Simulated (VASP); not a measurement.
# CoPb3 (P6_3/mmc) in VASP: single point with PBE

Aim: the single point of CoPb3 with PBE.

All numbers are computed with VASP 6.6.1; they aren't measurements. Logs are shortened: lines on timing, memory, paths and dates and some standing lists are left out, and cuts for length are marked.

## (1) The cell of the first run

It takes space group P6_3/mmc (No. 194, hexagonal). The conventional cell has a = 6.690 Å, b = 6.690 Å, c = 5.369 Å, α = 90.00°, β = 90.00°, γ = 120.00°. Within 4.3 Å of Co (site symmetry -6m2) lie 12 Pb at 3.30 to 3.34 Å. Pb (site symmetry mm2) has 4 Co at 3.30 to 3.34 Å and 8 Pb at 3.31 to 3.35 Å within 4.3 Å.

## (2) Single point, PBE, collinear spin, ferromagnetic start

INCAR

```
SYSTEM = CoPb3
PREC = Accurate ; ENCUT = 520
EDIFF = 1E-7 ; ISMEAR = 0
SIGMA = 0.1 ; LREAL = .FALSE.
LASPH = .TRUE. ; NELM = 150
ALGO = Normal ; ISIF = 2
LWAVE = .FALSE. ; LCHARG = .FALSE.
ISPIN = 2 ; MAGMOM = 3 3 0 0 0 0 0 0
LORBIT = 11 ; LMAXMIX = 4
GGA = PE ; NBANDS = 65
```

KPOINTS

```
Automatic mesh
0
G
  3 3 4
  0 0 0
```

POSCAR

```
CoPb3
1.0
    6.6896113570      0.0000000000      0.0000000000
   -3.3448056785      5.7933733766      0.0000000000
    0.0000000000      0.0000000000      5.3694452696
Co Pb
2 6
Direct
    0.3333333333      0.6666666667      0.2500000000
    0.6666666667      0.3333333333      0.7500000000
    0.8330000000      0.6660000000      0.2500000000
    0.1670000000      0.8330000000      0.7500000000
    0.3340000000      0.1670000000      0.2500000000
    0.1670000000      0.3340000000      0.7500000000
    0.8330000000      0.1670000000      0.2500000000
    0.6660000000      0.8330000000      0.7500000000
```

Potentials or basis: VASP PAW PBE potentials, release 64 (Co, Pb_d).

Started as:

```
$ cat potpaw_PBE.64/Co/POTCAR potpaw_PBE.64/Pb_d/POTCAR > POTCAR
$ mpirun -np 1 vasp_std > vasp.out
```

OUTCAR:

```text
SYSTEM = CoPb3
   PREC = Accurate
   ENCUT = 520
   EDIFF = 1E-7
   ISMEAR = 0
   LREAL = .FALSE.
   LASPH = .TRUE.
   NELM = 150
   ISIF = 2
   ISPIN = 2
   LORBIT = 11
   GGA = PE

 ion  position               nearest neighbor table
   1  0.333  0.667  0.250-   4 3.30   4 3.30   6 3.30   6 3.30   8 3.30   8 3.30   5 3.34   3 3.34
                             7 3.34   7 3.34   5 3.34   3 3.34
   2  0.667  0.333  0.750-   7 3.30   7 3.30   3 3.30   3 3.30   5 3.30   5 3.30   8 3.34   6 3.34
                             4 3.34   4 3.34   8 3.34   6 3.34
   3  0.833  0.666  0.250-   2 3.30   2 3.30   8 3.31   4 3.31   4 3.31   8 3.31   5 3.34   7 3.34
                             1 3.34   1 3.34   7 3.35   5 3.35
   4  0.167  0.833  0.750-   1 3.30   1 3.30   5 3.31   5 3.31   3 3.31   3 3.31   6 3.34   8 3.34
                             2 3.34   2 3.34   6 3.35   8 3.35
   5  0.334  0.167  0.250-   2 3.30   2 3.30   4 3.31   4 3.31   6 3.31   6 3.31   3 3.34   7 3.34
                             1 3.34   1 3.34   3 3.35   7 3.35
   6  0.167  0.334  0.750-   1 3.30   1 3.30   7 3.31   5 3.31   5 3.31   7 3.31   8 3.34   4 3.34
                             2 3.34   2 3.34   4 3.35   8 3.35
   7  0.833  0.167  0.250-   2 3.30   2 3.30   8 3.31   8 3.31   6 3.31   6 3.31   3 3.34   5 3.34
                             1 3.34   1 3.34   3 3.35   5 3.35
   8  0.666  0.833  0.750-   1 3.30   1 3.30   7 3.31   7 3.31   3 3.31   3 3.31   6 3.34   4 3.34
                             2 3.34   2 3.34   6 3.35   4 3.35

  LATTYP: Found a hexagonal cell.
 ALAT       =     6.6896113570
 C/A-ratio  =     0.8026542923

  Lattice vectors:

 A1 = (   6.6896113570,   0.0000000000,   0.0000000000)
 A2 = (  -3.3448056785,   5.7933733766,   0.0000000000)
 A3 = (   0.0000000000,   0.0000000000,   5.3694452696)

Analysis of symmetry for initial positions (statically):
=====================================================================
 Subroutine PRICEL returns:
 Original cell was already a primitive cell.

 Routine SETGRP: Setting up the symmetry group for a
 hexagonal supercell.

 Subroutine GETGRP returns: Found 24 space group operations
 (whereof 12 operations were pure point group operations)
 out of a pool of 24 trial point group operations.

The static configuration has the point symmetry D_3d.
 The point group associated with its full space group is D_6h.

Analysis of symmetry for dynamics (positions and initial velocities):
=====================================================================
 Subroutine PRICEL returns:
 Original cell was already a primitive cell.

 Routine SETGRP: Setting up the symmetry group for a
 hexagonal supercell.

 Subroutine GETGRP returns: Found 24 space group operations
 (whereof 12 operations were pure point group operations)
 out of a pool of 24 trial point group operations.

The dynamic configuration has the point symmetry D_3d.
 The point group associated with its full space group is D_6h.

Analysis of structural, dynamic, and magnetic symmetry:
=====================================================================
 Subroutine PRICEL returns:
 Original cell was already a primitive cell.

 Routine SETGRP: Setting up the symmetry group for a
 hexagonal supercell.

 Subroutine GETGRP returns: Found 24 space group operations
 (whereof 12 operations were pure point group operations)
 out of a pool of 24 trial point group operations.

The overall configuration has the point symmetry D_3d.
 The point group associated with its full space group is D_6h.

 Subroutine INISYM returns: Found 24 space group operations
 (whereof 12 operations are pure point group operations),
 and found     1 'primitive' translations

----------------------------------------------------------------------------------------

                                     Primitive cell

  volume of cell :     208.0951

  direct lattice vectors                    reciprocal lattice vectors
     6.689611357  0.000000000  0.000000000     0.149485515  0.086305502  0.000000000
    -3.344805679  5.793373377  0.000000000     0.000000000  0.172611005  0.000000000
     0.000000000  0.000000000  5.369445270     0.000000000  0.000000000  0.186238978

  length of vectors
     6.689611357  6.689611357  5.369445270     0.172611005  0.172611005  0.186238978

  position of ions in fractional coordinates (direct lattice)
     0.333333333  0.666666667  0.250000000
     0.666666667  0.333333333  0.750000000
     0.833000000  0.666000000  0.250000000
     0.167000000  0.833000000  0.750000000
     0.334000000  0.167000000  0.250000000
     0.167000000  0.334000000  0.750000000
     0.833000000  0.167000000  0.250000000
     0.666000000  0.833000000  0.750000000

  ion indices of the primitive-cell ions
   primitive index   ion index
                 1           1
                 2           2
                 3           3
                 4           4
                 5           5
                 6           6
                 7           7
                 8           8

----------------------------------------------------------------------------------------

 KPOINTS: Automatic mesh

Automatic generation of k-mesh.
 Grid dimensions read from file:
 generate k-points for:    3    3    4

 Generating k-lattice:

  Cartesian coordinates                     Fractional coordinates (reciprocal lattice)
     0.049828505  0.028768501  0.000000000     0.333333333  0.000000000  0.000000000
     0.000000000  0.057537002  0.000000000     0.000000000  0.333333333  0.000000000
     0.000000000  0.000000000  0.046559745     0.000000000  0.000000000  0.250000000

  Length of vectors
     0.057537002  0.057537002  0.046559745

  Shift w.r.t. Gamma in fractional coordinates (k-lattice)
     0.000000000  0.000000000  0.000000000

 Subroutine IBZKPT returns following result:
 ===========================================

 Found      9 irreducible k-points:

 Following reciprocal coordinates:
            Coordinates               Weight
  0.000000  0.000000  0.000000      1.000000
  0.333333 -0.000000  0.000000      6.000000
  0.333333  0.333333  0.000000      2.000000
  0.000000  0.000000  0.250000      2.000000
  0.333333 -0.000000  0.250000     12.000000
  0.333333  0.333333  0.250000      4.000000
  0.000000  0.000000  0.500000      1.000000
  0.333333 -0.000000  0.500000      6.000000
  0.333333  0.333333  0.500000      2.000000
   k-points           NKPTS =      9   k-points in BZ     NKDIM =      9   number of bands    NBANDS=     65
   number of dos      NEDOS =    301   number of ions     NIONS =      8
   total plane-waves  NPLWV = 100000
   dimension x,y,z NGX =    50 NGY =   50 NGZ =   40
   dimension x,y,z NGXF=   100 NGYF=  100 NGZF=   80
   ions per type =               2   6
   NGX,Y,Z   is equivalent  to a cutoff of  12.43, 12.43, 12.38 a.u.
   NGXF,Y,Z  is equivalent  to a cutoff of  24.85, 24.85, 24.77 a.u.
 SYSTEM =  CoPb3
   PREC   = accura    normal or accurate (medium, high low for compatibility)
   ISTART =      0    job   : 0-new  1-cont  2-samecut
   ICHARG =      2    charge: 1-file 2-atom 10-const
   ISPIN  =      2    spin polarized calculation?
   LNONCOLLINEAR =      F non collinear calculations
   LSORBIT =      F    spin-orbit coupling
   LASPH  =      T    aspherical Exc in radial PAW
   ENCUT  =  520.0 eV  38.22 Ry    6.18 a.u.  12.44 12.44  9.98*2*pi/ulx,y,z
   NELM   =    150;   NELMIN=  2; NELMDL= -5     # of ELM steps
   EDIFF  = 0.1E-06   stopping-criterion for ELM
   LREAL  =      F    real-space projection
   EDIFFG = 0.1E-05   stopping-criterion for IOM
   NSW    =      0    number of steps for IOM
   IBRION =     -1    ionic relax: 0-MD 1-quasi-New 2-CG
   NFREE  =      0    steps in history (QN), initial steepest desc. (CG)
   ISIF   =      2    stress and relaxation
   ISYM   =      2    0-nonsym 1-usesym 2-fastsym
   POTIM  = 0.5000    time-step for ionic-motion
   TEBEG  =    0.0;   TEEND  =   0.0 temperature during run
   PSTRESS=    0.0 pullay stress
   NELECT =     102.0000    total number of electrons
   NUPDOWN=      -1.0000    fix difference up-down
   EMIN   =  10.00;   EMAX   =-10.00  energy-range for DOS
   EFERMI =   0.00;   METHOD = LEGACY
   ISMEAR =     0;   SIGMA  =   0.10  broadening in eV -4-tet -1-fermi 0-gaus
   EFERMI_NEDOS =   21; number of points for ismear=-14 and -15
   IALGO  =     38    algorithm
   IMIX   =      4    mixing-type and parameters
     AMIX     =   0.40;   BMIX     =  1.00
     AMIX_MAG =   1.60;   BMIX_MAG =  1.00
  volume/ion in A,a.u.               =      26.01       175.54
  Fermi-wavevector in a.u.,A,eV,Ry     =   1.290786  2.439232 22.669058  1.666129
  Thomas-Fermi vector in A             =   2.422596
   LORBIT       =     11    0 simple, 1 ext, 2 COOP (PROOUT), +10 PAW based schemes
   GGA     = PE    functional components
   LHFCALC =     F    Hartree Fock is set to
   AEXX    =    0.0000 exact exchange contribution
   IVDW    =     0    specifies the selected vdW correction
   LEPSILON=     F    determine dielectric tensor
   LRPA    =     F    only Hartree local field effects (RPA)
 spin polarized calculation
 Gauss-broadening in eV      SIGMA  =   0.10
  energy-cutoff  :      520.00
  volume of cell :      208.10
 maximum number of plane-waves:      5628
 NGX is ok and might be reduce to    50

 number of electron     102.0000017 magnetization       3.2777575

 Free energy of the ion-electron system (eV)
  ---------------------------------------------------
  ext. energy  EPLUGINS =         0.00000000
  ---------------------------------------------------
  free energy    TOTEN  =       -31.05456042 eV

  energy without entropy =      -30.97737215  energy(sigma->0) =      -31.01596629

 E-fermi :   7.3028     XC(G=0): -10.4877

 val. band max:        7.2714293666   @ k =   0.3333  -0.0000   0.2500
 cond. band min:       7.3284188949   @ k =   0.3333   0.3333   0.5000
 fundamental gap:      0.0569895283
 Fermi energy:         7.3027680492

 spin component 1

 k-point     1 :       0.0000    0.0000    0.0000
  band No.  band energies     occupation
      1      -9.8848      1.00000
      2      -9.8390      1.00000
      3      -9.8390      1.00000
      4      -9.8307      1.00000
      5      -9.7688      1.00000
      6      -9.7185      1.00000
[... 583 lines left out ...]
     62      10.7180      0.00000
     63      12.2553      0.00000
 Fermi energy:         7.3027680492

 spin component 2

 k-point     1 :       0.0000    0.0000    0.0000
  band No.  band energies     occupation
      1      -9.8830      1.00000
      2      -9.8382      1.00000
      3      -9.8382      1.00000
      4      -9.8313      1.00000
      5      -9.7665      1.00000
      6      -9.7230      1.00000
[... 583 lines left out ...]
     62      10.9222      0.00000
     63      12.3260      0.00000
 [bands above 63 left out]

------------------------ aborting loop because EDIFF is reached ----------------------------------------

  FORCE on cell =-STRESS in cart. coord.  units (eV):
  Direction    XX          YY          ZZ          XY          YZ          ZX
  --------------------------------------------------------------------------------------
  -------------------------------------------------------------------------------------
  Total       -0.9083268     -0.9083268      2.4532717      0.0000000     -0.0000000     -0.0000000
  in kB       -6.9934408     -6.9934408     18.8883667      0.0000000     -0.0000000     -0.0000000
  external PRESSURE =       1.6338284 kB  Pullay stress =       0.0000000 kB

 VOLUME and BASIS-vectors are now :
 -----------------------------------------------------------------------------
  energy-cutoff  :      520.00
  volume of cell :      208.10
      direct lattice vectors                 reciprocal lattice vectors
     6.689611357  0.000000000  0.000000000     0.149485515  0.086305502  0.000000000
    -3.344805679  5.793373377  0.000000000     0.000000000  0.172611005  0.000000000
     0.000000000  0.000000000  5.369445270     0.000000000  0.000000000  0.186238978

 POSITION                                       TOTAL-FORCE (eV/Angst)
 -----------------------------------------------------------------------------------
     -0.00000      3.86225      1.34236         0.000000      0.000000      0.000000
      3.34481      1.93112      4.02708        -0.000000      0.000000      0.000000
      3.34481      3.85839      1.34236        -0.000000     -0.831015     -0.000000
     -1.66906      4.82588      4.02708         0.719680     -0.415507      0.000000
      1.67575      0.96749      1.34236         0.719680      0.415507     -0.000000
      0.00000      1.93499      4.02708         0.000000      0.831015     -0.000000
      5.01386      0.96749      1.34236        -0.719680      0.415507     -0.000000
      1.66906      4.82588      4.02708        -0.719680     -0.415507      0.000000
 -----------------------------------------------------------------------------------
    total drift:                               -0.000000      0.000000     -0.000000

  FREE ENERGIE OF THE ION-ELECTRON SYSTEM (eV)
  ---------------------------------------------------
  free  energy   TOTEN  =       -31.0545604218 eV

  energy  without entropy=      -30.9773721503  energy(sigma->0) =      -31.01596629

 total charge

# of ion       s       p       d       tot
------------------------------------------
    1        0.323   0.141   7.286   7.751
    2        0.323   0.141   7.286   7.751
    3        1.388   0.774   9.817  11.980
    4        1.388   0.774   9.817  11.980
    5        1.388   0.774   9.817  11.980
    6        1.388   0.774   9.817  11.980
    7        1.388   0.774   9.817  11.980
    8        1.388   0.774   9.817  11.980
--------------------------------------------------
tot          8.977   4.929  73.477  87.383

 magnetization (x)

# of ion       s       p       d       tot
------------------------------------------
    1        0.012   0.014   1.649   1.674
    2        0.012   0.014   1.649   1.674
    3        0.006  -0.010  -0.001  -0.005
    4        0.006  -0.010  -0.001  -0.005
    5        0.006  -0.010  -0.001  -0.005
    6        0.006  -0.010  -0.001  -0.005
    7        0.006  -0.010  -0.001  -0.005
    8        0.006  -0.010  -0.001  -0.005
--------------------------------------------------
tot          0.061  -0.031   3.291   3.322
```

Run time: 8.2 min. Hardware: 1 thread of Intel Xeon (Emerald Rapids), shared host; peak memory 0.48 GiB.

What came out:

```
Free energy                                           : -31.0546 eV
Pressure                                              : 0.2 GPa
Largest force                                         : 0.831 eV/Å
Net moment                                            : 3.28 μB per cell
Site moments                                          : Co +1.67; Pb -0.01 μB
Valence electrons inside the program's atomic spheres : Co 7.75; Pb 11.98
```

Forces on the atoms (eV/Å):
```
Co   0.000  0.000  0.000
Co   0.000  0.000  0.000
Pb   0.000 -0.831  0.000
Pb   0.720 -0.416  0.000
Pb   0.720  0.416  0.000
Pb   0.000  0.831  0.000
Pb  -0.720  0.416  0.000
Pb  -0.720 -0.416  0.000
```

Stress tensor (GPa, compression positive):
```
-0.70  0.00  0.00
 0.00 -0.70  0.00
 0.00  0.00  1.89
```

Levels at points of the mesh, in eV from the Fermi level:
Spin up:
| k point | band 49 | band 50 | band 51 | band 52 | band 53 | band 54 | band 55 | band 56 | band 57 | band 58 |
| --- | --- | --- | --- | --- | --- | --- | --- | --- | --- | --- |
| (0.00, 0.00, 0.00) | -1.47 | -1.47 | -1.34 | -0.16 | -0.16 | 0.20 | 0.20 | 0.90 | 2.00 | 2.08 |
| (0.00, 0.00, 0.50) | -1.51 | -1.51 | -1.51 | -1.51 | -1.20 | -1.20 | 3.14 | 3.14 | 4.57 | 4.57 |
Spin down:
```csv
k point,band 46,band 47,band 48,band 49,band 50,band 51,band 52,band 53
"(0.00, 0.00, 0.00)",-0.33,-0.20,-0.20,-0.20,-0.16,-0.16,0.05,0.05
"(0.00, 0.00, 0.50)",-0.26,-0.09,-0.09,-0.09,-0.09,0.11,0.11,0.11
```

Caveat: the k points lie up to 0.36 Å⁻¹ apart; spin-orbit coupling is left out, which moves the levels of the heavy elements.
